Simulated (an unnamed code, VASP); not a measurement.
TiTl2H4: VASP beside the unnamed code

File INCAR:

```
  PREC = Accurate
  ENCUT = 1230
  EDIFF = 1E-7
  ISMEAR = 0
  SIGMA = 0.1
  LREAL = False
  LASPH = True
  NELM = 120
  ALGO = Normal
  ISIF = 3
  LWAVE = False
  LCHARG = False
  GGA = PE
  IBRION = 2
  NSW = 90
  EDIFFG = -0.04
  GGA_COMPAT = False
  NELMIN = 4
```

The input KPOINTS:

```
Automatic mesh
0
Gamma
  4 4 4
```

Contents of POSCAR:

```
TiTl2H4
1.0
   -3.0750532050      3.0750532050      2.5124540787
    3.0750532050     -3.0750532050      2.5124540787
    3.0750532050      3.0750532050     -2.5124540787
Ti Tl H
1 2 4
Direct
    0.0000000000      0.0000000000      0.0000000000
    0.7500000000      0.2500000000      0.5000000000
    0.2500000000      0.7500000000      0.5000000000
    0.3030000000      0.3030000000      0.6060000000
    0.3030000000      0.6970000000      0.0000000000
    0.6970000000      0.6970000000      0.3940000000
    0.6970000000      0.3030000000      0.0000000000
```

Input for the unnamed code:

```yaml
crystal:
  lattice:
    - [-3.075053205, 3.075053205, 2.5124540787]
    - [3.075053205, -3.075053205, 2.5124540787]
    - [3.075053205, 3.075053205, -2.5124540787]
  atoms:
    - { symbol: Ti, position: [0.0, 0.0, 0.0] }
    - { symbol: Tl, position: [0.75, 0.25, 0.5] }
    - { symbol: Tl, position: [0.25, 0.75, 0.5] }
    - { symbol: H, position: [0.303, 0.303, 0.606] }
    - { symbol: H, position: [0.303, 0.697, 0.0] }
    - { symbol: H, position: [0.697, 0.697, 0.394] }
    - { symbol: H, position: [0.697, 0.303, 0.0] }
basis:
  ecutwfc: 420
kpoints:
  mp_grid: { grid: [4, 4, 4] }
hamiltonian:
  xc: pbe
scf:
  occupations: { method: gaussian, width: 0.1 }
  lower_state_search: "off"
output:
  forces: true
  stress: true
  eigenvalues: true
relax:
  adjacent_minimum: "off"
  f_tol: 0.04
  max_steps: 70
  cell: { stress_tol: 0.4 }
```

Alike in both runs: task relaxation of cell and atoms; functional PBE; k mesh 4 × 4 × 4; occupations gaussian, width 0.1 eV; no spin polarisation.

```csv
,VASP,unnamed code
version,VASP 6.6.1,unnamed code
potentials or method,"VASP PAW PBE potentials, release 64 (Ti_sv, Tl_d, H_h)","scalar-relativistic, plane waves, PAW"
plane-wave cutoff (eV),1230,420
valence electrons in the cell,42,42
```

|  | VASP | unnamed code | unnamed code less VASP |
| --- | --- | --- | --- |
| gap on the k mesh at the Fermi level, each at its own relaxed structure (eV) | none | none | - |
| relaxed volume (Å³/atom) | 14.30 | 14.29 | -0.008 |
| relaxed length of the cell vector where the two differ most in proportion (Å) | 5.206 | 5.208 | +0.0020 |

A gap of «none» marks a metal or a gap that the smearing closes.

The k mesh is coarse, so the values compare programs but aren't converged. Neither program's run includes spin-orbit coupling.

Cost of the runs:

|  | VASP | unnamed code |
| --- | --- | --- |
| wall time | not given | 51 s |
| run on | 1 core | 1 thread |
| processor | Intel Xeon Platinum 8259CL (Skylake/Cascade Lake) | Arm Neoverse V1 |
| launch command | `mpirun -np 1 vasp_std > vasp.out` | `dft run input.yaml --threads 1 --pin off --max-ram 2560MiB --backend cpu --events-out ev --progress --plain --runs-dir out` |

Each run was timed once on a shared host, so it is rough. The unnamed code's time covers its whole relaxation, of 16 steps. The unnamed code was a development build.
